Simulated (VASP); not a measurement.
# Al2Cu (I4/mcm) in VASP: notebook

Al2Cu is run at these levels: LDA; tasks: single point, relaxation of cell and atoms.

Everything below comes from runs of VASP 6.6.1. Logs are shortened: lines on timing, memory, paths and dates and some standing lists are left out, and cuts for length are marked.

### 1 The cell of the first run

The structure is tetragonal, space group I4/mcm (No. 140). Conventional cell: a = 5.932 Å, b = 5.932 Å, c = 4.786 Å, α = 90.00°, β = 90.00°, γ = 90.00°. Al (site symmetry m2m) has 4 Cu at 2.53 Å and 11 Al at 2.68 to 3.15 Å within 3.3 Å. Cu (site symmetry 422) has 2 Cu at 2.39 Å and 8 Al at 2.53 Å within 3.2 Å.

### 2 Single point, LDA

Contents of INCAR:

```
SYSTEM = Al2Cu
ALGO = Fast
EDIFF = 1E-6
ENCUT = 520
ISIF = 2
ISMEAR = 0
LASPH = .True.
LCHARG = .False.
LREAL = .False.
LWAVE = .False.
NBANDS = 26
NELM = 100
PREC = Accurate
SIGMA = 0.1
```

Contents of KPOINTS:

```
k-points
0
Gamma
  10 10 10
  0 0 0
```

Contents of POSCAR:

```
Al2Cu
1.0
   -2.9660863797      2.9660863797      2.3929504194
    2.9660863797     -2.9660863797      2.3929504194
    2.9660863797      2.9660863797     -2.3929504194
Al Cu
4 2
Direct
    0.1595950106      0.6595950106      0.8191900212
    0.6595950106      0.8404049894      0.5000000000
    0.8404049894      0.3404049894      0.1808099788
    0.3404049894      0.1595950106      0.5000000000
    0.7500000000      0.7500000000      0.0000000000
    0.2500000000      0.2500000000      0.0000000000
```

Potentials or basis: VASP PAW LDA potentials, release 64 (Al, Cu).

Command:

```bash
$ cat potpaw_LDA.64/Al/POTCAR potpaw_LDA.64/Cu/POTCAR > POTCAR
$ mpirun -np 1 vasp_std > vasp.out
```

OUTCAR:

```text
SYSTEM = Al2Cu
   EDIFF = 1E-6
   ENCUT = 520
   ISIF = 2
   ISMEAR = 0
   LASPH = .True.
   LREAL = .False.
   NELM = 100
   PREC = Accurate

 ion  position               nearest neighbor table
   1  0.160  0.660  0.819-   5 2.53   6 2.53   5 2.53   6 2.53   3 2.68   3 2.83   3 2.83   4 3.05
                             2 3.05   2 3.05   4 3.05   4 3.15   2 3.15   2 3.15   4 3.15
   2  0.660  0.840  0.500-   6 2.53   5 2.53   5 2.53   6 2.53   4 2.68   4 2.83   4 2.83   3 3.05
                             1 3.05   1 3.05   3 3.05   1 3.15   3 3.15   1 3.15   3 3.15
   3  0.840  0.340  0.181-   5 2.53   6 2.53   5 2.53   6 2.53   1 2.68   1 2.83   1 2.83   2 3.05
                             4 3.05   4 3.05   2 3.05   2 3.15   4 3.15   4 3.15   2 3.15
   4  0.340  0.160  0.500-   5 2.53   6 2.53   6 2.53   5 2.53   2 2.68   2 2.83   2 2.83   1 3.05
                             1 3.05   3 3.05   3 3.05   1 3.15   3 3.15   3 3.15   1 3.15
   5  0.750  0.750  0.000-   6 2.39   6 2.39   1 2.53   2 2.53   3 2.53   4 2.53   2 2.53   4 2.53
                             1 2.53   3 2.53
   6  0.250  0.250  0.000-   5 2.39   5 2.39   1 2.53   3 2.53   4 2.53   3 2.53   4 2.53   1 2.53
                             2 2.53   2 2.53

  LATTYP: Found a body centered tetragonal cell.
 ALAT       =     5.9321727594
 C/A-ratio  =     0.8067703071

  Lattice vectors:

 A1 = (  -2.9660863797,   2.9660863797,   2.3929504194)
 A2 = (   2.9660863797,  -2.9660863797,   2.3929504194)
 A3 = (   2.9660863797,   2.9660863797,  -2.3929504194)

Analysis of symmetry for initial positions (statically):
=====================================================================
 Subroutine PRICEL returns:
 Original cell was already a primitive cell.

 Routine SETGRP: Setting up the symmetry group for a
 body centered tetragonal supercell.

 Subroutine GETGRP returns: Found 16 space group operations
 (whereof  8 operations were pure point group operations)
 out of a pool of 16 trial point group operations.

The static configuration has the point symmetry C_4h.
 The point group associated with its full space group is D_4h.

Analysis of symmetry for dynamics (positions and initial velocities):
=====================================================================
 Subroutine PRICEL returns:
 Original cell was already a primitive cell.

 Routine SETGRP: Setting up the symmetry group for a
 body centered tetragonal supercell.

 Subroutine GETGRP returns: Found 16 space group operations
 (whereof  8 operations were pure point group operations)
 out of a pool of 16 trial point group operations.

The dynamic configuration has the point symmetry C_4h.
 The point group associated with its full space group is D_4h.

 Subroutine INISYM returns: Found 16 space group operations
 (whereof  8 operations are pure point group operations),
 and found     1 'primitive' translations

----------------------------------------------------------------------------------------

                                     Primitive cell

  volume of cell :      84.2095

  direct lattice vectors                    reciprocal lattice vectors
    -2.966086380  2.966086380  2.392950419     0.000000000  0.168572299  0.208947079
     2.966086380 -2.966086380  2.392950419     0.168572299  0.000000000  0.208947079
     2.966086380  2.966086380 -2.392950419     0.168572299  0.168572299  0.000000000

  length of vectors
     4.829238919  4.829238919  4.829238919     0.268468810  0.268468810  0.238397231

  position of ions in fractional coordinates (direct lattice)
     0.159595011  0.659595011  0.819190021
     0.659595011  0.840404989  0.500000000
     0.840404989  0.340404989  0.180809979
     0.340404989  0.159595011  0.500000000
     0.750000000  0.750000000  0.000000000
     0.250000000  0.250000000  0.000000000

  ion indices of the primitive-cell ions
   primitive index   ion index
                 1           1
                 2           2
                 3           3
                 4           4
                 5           5
                 6           6

----------------------------------------------------------------------------------------

 KPOINTS: k-points

Automatic generation of k-mesh.
 Grid dimensions read from file:
 generate k-points for:   10   10   10

 Generating k-lattice:

  Cartesian coordinates                     Fractional coordinates (reciprocal lattice)
     0.000000000  0.016857230  0.020894708     0.100000000 -0.000000000  0.000000000
     0.016857230  0.000000000  0.020894708    -0.000000000  0.100000000  0.000000000
     0.016857230  0.016857230  0.000000000     0.000000000  0.000000000  0.100000000

  Length of vectors
     0.026846881  0.026846881  0.023839723

  Shift w.r.t. Gamma in fractional coordinates (k-lattice)
     0.000000000  0.000000000  0.000000000

 Subroutine IBZKPT returns following result:
 ===========================================

 Found    102 irreducible k-points:

 Following reciprocal coordinates:
            Coordinates               Weight
  0.000000  0.000000  0.000000      1.000000
  0.100000 -0.000000  0.000000      8.000000
  0.200000 -0.000000  0.000000      8.000000
  0.300000  0.000000 -0.000000      8.000000
  0.400000  0.000000  0.000000      8.000000
  0.500000  0.000000  0.000000      4.000000
[... 16 lines left out ...]
  0.300000  0.300000 -0.000000      8.000000
  0.400000  0.300000  0.000000     16.000000
 [... further k-points ...]
   k-points           NKPTS =    102   k-points in BZ     NKDIM =    102   number of bands    NBANDS=     26
   number of dos      NEDOS =    301   number of ions     NIONS =      6
   total plane-waves  NPLWV =  46656
   dimension x,y,z NGX =    36 NGY =   36 NGZ =   36
   dimension x,y,z NGXF=    72 NGYF=   72 NGZF=   72
   ions per type =               4   2
   NGX,Y,Z   is equivalent  to a cutoff of  12.39, 12.39, 12.39 a.u.
   NGXF,Y,Z  is equivalent  to a cutoff of  24.79, 24.79, 24.79 a.u.
 SYSTEM =  Al2Cu
   PREC   = accura    normal or accurate (medium, high low for compatibility)
   ISTART =      0    job   : 0-new  1-cont  2-samecut
   ICHARG =      2    charge: 1-file 2-atom 10-const
   ISPIN  =      1    spin polarized calculation?
   LNONCOLLINEAR =      F non collinear calculations
   LSORBIT =      F    spin-orbit coupling
   LASPH  =      T    aspherical Exc in radial PAW
   ENCUT  =  520.0 eV  38.22 Ry    6.18 a.u.   8.98  8.98  8.98*2*pi/ulx,y,z
   NELM   =    100;   NELMIN=  2; NELMDL= -5     # of ELM steps
   EDIFF  = 0.1E-05   stopping-criterion for ELM
   LREAL  =      F    real-space projection
   EDIFFG = 0.1E-04   stopping-criterion for IOM
   NSW    =      0    number of steps for IOM
   IBRION =     -1    ionic relax: 0-MD 1-quasi-New 2-CG
   NFREE  =      0    steps in history (QN), initial steepest desc. (CG)
   ISIF   =      2    stress and relaxation
   ISYM   =      2    0-nonsym 1-usesym 2-fastsym
   POTIM  = 0.5000    time-step for ionic-motion
   TEBEG  =    0.0;   TEEND  =   0.0 temperature during run
   PSTRESS=    0.0 pullay stress
   NELECT =      34.0000    total number of electrons
   NUPDOWN=      -1.0000    fix difference up-down
   EMIN   =  10.00;   EMAX   =-10.00  energy-range for DOS
   EFERMI =   0.00;   METHOD = LEGACY
   ISMEAR =     0;   SIGMA  =   0.10  broadening in eV -4-tet -1-fermi 0-gaus
   EFERMI_NEDOS =   21; number of points for ismear=-14 and -15
   IALGO  =     68    algorithm
   IMIX   =      4    mixing-type and parameters
     AMIX     =   0.40;   BMIX     =  1.00
     AMIX_MAG =   1.60;   BMIX_MAG =  1.00
  volume/ion in A,a.u.               =      14.03        94.71
  Fermi-wavevector in a.u.,A,eV,Ry     =   1.209987  2.286544 19.919862  1.464069
  Thomas-Fermi vector in A             =   2.345548
   LORBIT       =      0    0 simple, 1 ext, 2 COOP (PROOUT), +10 PAW based schemes
   GGA     = CA    functional components
   LHFCALC =     F    Hartree Fock is set to
   AEXX    =    0.0000 exact exchange contribution
   IVDW    =     0    specifies the selected vdW correction
   LEPSILON=     F    determine dielectric tensor
   LRPA    =     F    only Hartree local field effects (RPA)
 non-spin polarized calculation
 RMM-DIIS sequential band-by-band and
 Gauss-broadening in eV      SIGMA  =   0.10
  energy-cutoff  :      520.00
  volume of cell :       84.21
 maximum number of plane-waves:      2291
   NGX = 17   NGY = 17   NGZ = 17

 number of electron      34.0000044 magnetization

 Free energy of the ion-electron system (eV)
  ---------------------------------------------------
  ext. energy  EPLUGINS =         0.00000000
  ---------------------------------------------------
  free energy    TOTEN  =       -27.29305198 eV

  energy without entropy =      -27.28429223  energy(sigma->0) =      -27.28867210

 E-fermi :   8.4290     XC(G=0): -11.3156

 val. band max:        8.4252825128   @ k =  -0.1000   0.3000   0.1000
 cond. band min:       8.4462110040   @ k =  -0.3000  -0.3000   0.2000
 fundamental gap:      0.0209284911
 Fermi energy:         8.4290159556

 k-point     1 :       0.0000    0.0000    0.0000
  band No.  band energies     occupation
      1      -2.7133      2.00000
      2       2.7910      2.00000
      3       2.9632      2.00000
      4       2.9632      2.00000
      5       2.9781      2.00000
      6       3.9321      2.00000
[... 18 lines left out ...]
     25      13.8954      0.00000
     26      14.5444      0.00000

 k-point     2 :       0.1000   -0.0000    0.0000
  band No.  band energies     occupation
      1      -2.6047      2.00000
      2       2.7860      2.00000
      3       2.9436      2.00000
      4       2.9615      2.00000
      5       3.0064      2.00000
      6       3.9163      2.00000
[... 18 lines left out ...]
     25      14.0163      0.00000
[... 608 lines left out ...]
     25      14.7706      0.00000
     26      15.7940      0.00000

 k-point    24 :       0.4000    0.3000    0.0000
  band No.  band energies     occupation
      1      -0.2754      2.00000
      2       0.5301      2.00000
      3       1.3234      2.00000
      4       2.8851      2.00000
      5       3.3717      2.00000
      6       3.5304      2.00000
[... 18 lines left out ...]
     25      15.6926      0.00000
     26      15.7259      0.00000

 [... further k-points ...]

------------------------ aborting loop because EDIFF is reached ----------------------------------------

  FORCE on cell =-STRESS in cart. coord.  units (eV):
  Direction    XX          YY          ZZ          XY          YZ          ZX
  --------------------------------------------------------------------------------------
  -------------------------------------------------------------------------------------
  Total        0.2695420      0.2695420      0.2591462      0.0000000      0.0000000      0.0000000
  in kB        5.1283278      5.1283278      4.9305357      0.0000000      0.0000000      0.0000000
  external PRESSURE =       5.0623971 kB  Pullay stress =       0.0000000 kB

 VOLUME and BASIS-vectors are now :
 -----------------------------------------------------------------------------
  energy-cutoff  :      520.00
  volume of cell :       84.21
      direct lattice vectors                 reciprocal lattice vectors
    -2.966086380  2.966086380  2.392950419     0.000000000  0.168572299  0.208947079
     2.966086380 -2.966086380  2.392950419     0.168572299  0.000000000  0.208947079
     2.966086380  2.966086380 -2.392950419     0.168572299  0.168572299  0.000000000

 POSITION                                       TOTAL-FORCE (eV/Angst)
 -----------------------------------------------------------------------------------
      3.91283      0.94675     -0.00000        -0.001506     -0.001506     -0.000000
      2.01934      0.94675      2.39295         0.001506     -0.001506      0.000000
     -0.94675      2.01934      2.39295         0.001506      0.001506      0.000000
      0.94675      2.01934      0.00000        -0.001506      0.001506      0.000000
      0.00000      0.00000      3.58943         0.000000     -0.000000      0.000000
      0.00000      0.00000      1.19648         0.000000      0.000000      0.000000
 -----------------------------------------------------------------------------------
    total drift:                                0.000000     -0.000000      0.000000

  FREE ENERGIE OF THE ION-ELECTRON SYSTEM (eV)
  ---------------------------------------------------
  free  energy   TOTEN  =       -27.2930519812 eV

  energy  without entropy=      -27.2842922257  energy(sigma->0) =      -27.28867210
```

Run time: 4.6 min. Hardware: 1 thread of Intel Xeon Platinum 8488C (Sapphire Rapids), shared host; peak memory 0.3 GiB.

What came out:

- Free energy: -27.2931 eV
- Pressure: 0.5 GPa
- Band gap on the k mesh: zero (bands 17 and 18 overlap by 4.47 eV)

Forces on the atoms (eV/Å):
```
Al  -0.002 -0.002  0.000
Al   0.002 -0.002  0.000
Al   0.002  0.002  0.000
Al  -0.002  0.002  0.000
Cu   0.000  0.000  0.000
Cu   0.000  0.000  0.000
```

Levels at points of the mesh, in eV from the Fermi level:
```csv
k point,band 14,band 15,band 16,band 17,band 18,band 19,band 20,band 21
"(0.00, 0.00, 0.00)",-2.00,-1.48,-1.29,-1.29,-0.86,-0.20,0.09,1.59
"(0.50, 0.00, 0.00)",-3.23,-2.72,-2.72,0.25,0.25,4.20,4.20,4.46
"(0.50, 0.50, 0.00)",-2.92,-1.54,-1.32,-0.89,-0.71,0.88,1.34,4.75
"(0.50, 0.50, 0.50)",-3.44,-3.44,-1.91,2.65,2.99,2.99,3.44,4.27
```

[end of part 1 of 2]

The gap in the log of VASP goes by the Fermi energy; the results here count the filled bands.